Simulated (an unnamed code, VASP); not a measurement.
**One calculation of Cu2H3, two programs**

```xyz
5
Lattice="2.7837 0.0000 0.0000 0.0000 2.7837 0.0000 0.0000 0.0000 4.9608" Properties=species:S:1:pos:R:3 pbc="T T T"
Cu    0.0000    0.0000    3.6072
Cu    1.3919    1.3919    1.8395
H     1.3919    0.0000    4.4728
H     0.0000    1.3919    4.4728
H     0.0000    0.0000    1.8295
```

Change from the starting cell: species swapped into the Cu3Te2 type (P4mm, No. 99).

Alike in both runs: functional PBE; k mesh 14 × 14 × 8; occupations gaussian, width 0.1 eV; no spin polarisation.

The unnamed code relaxed the structure, and its values are those at the end. VASP's run is a single point on that final structure, the one shown.

|  | VASP | unnamed code |
| --- | --- | --- |
| version | VASP 6.6.1 | unnamed code |
| potentials or method | VASP PAW PBE potentials, release 64 (Cu, H) | scalar-relativistic, plane waves, PAW |
| plane-wave cutoff (eV) | 520 | 420 |
| valence electrons in the cell | 25 | 41 |

```tsv
	VASP	unnamed code	unnamed code less VASP
gap on the k mesh at the Fermi level (eV)	none	none	-
pressure (GPa)	0.2	0.0	-0.16
rms of the force components (eV/Å)	0.010	0.000	-0.0095
```

A gap of «none» marks a metal or a gap that the smearing closes. VASP's potentials hold 25 valence electrons a cell and the unnamed code's 41, so a difference there can come from the potentials and not from the codes.

How long it took:

|  | unnamed code | VASP |
| --- | --- | --- |
| wall time | 245 s | not given |
| run on | 1 thread | 1 core |
| processor | Arm Neoverse V2 | Intel Xeon Platinum 8259CL (Skylake/Cascade Lake) |
| launch command | `dft run input.yaml --threads 1 --pin off --max-ram 2560MiB --backend cpu --events-out ev --progress --plain --runs-dir out` | `mpirun -np 1 vasp_std > vasp.out` |

Each time is that of a single run on a shared host, so it is rough. The unnamed code's time covers its whole relaxation, of 14 steps. The unnamed code was a development build.
